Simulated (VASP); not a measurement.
GeW, 8 atoms in the cell. Symmetry: P2_13, No. 198, cubic system. Conventional cell: a = 5.007 Å, b = 5.007 Å, c = 5.007 Å, α = 90.00°, β = 90.00°, γ = 90.00°. Ge (site symmetry 3) has 7 W at 2.52 to 2.79 Å and 6 Ge at 3.09 Å within 3.3 Å. Within 3.3 Å of W (site symmetry 3) lie 7 Ge at 2.52 to 2.79 Å and 6 W at 3.07 Å. 

| Item | Value |
| --- | --- |
| Program | VASP 6.6.1 |
| Task | single point |
| Functional | PBE |
| Potentials or basis | VASP PAW PBE potentials, release 64 (Ge_d, W_sv) |
| Cutoff | 500 eV |
| k mesh | 3 × 3 × 3 |
| Occupations | gaussian, width 0.2 eV |
| Spin | no spin polarisation |
| Dipole correction | no |
| Further INCAR settings | ALGO = Normal; EDIFF = 1e-06; NBANDS = 66 |

Potentials or basis: VASP PAW PBE potentials, release 64 (Ge_d, W_sv).

Run with:

```sh
$ cat potpaw_PBE.64/Ge_d/POTCAR potpaw_PBE.64/W_sv/POTCAR > POTCAR
$ mpirun -np 1 vasp_std > vasp.out
```

Hardware: 1 thread of Intel Xeon 8481C (shared host).

Problem. How long does it take, and how much memory?

Solution. It took 45 s on 1 thread of Intel Xeon 8481C, on a shared host, peak memory 0.24 GiB. Counts: scf iterations 13, k points 4.
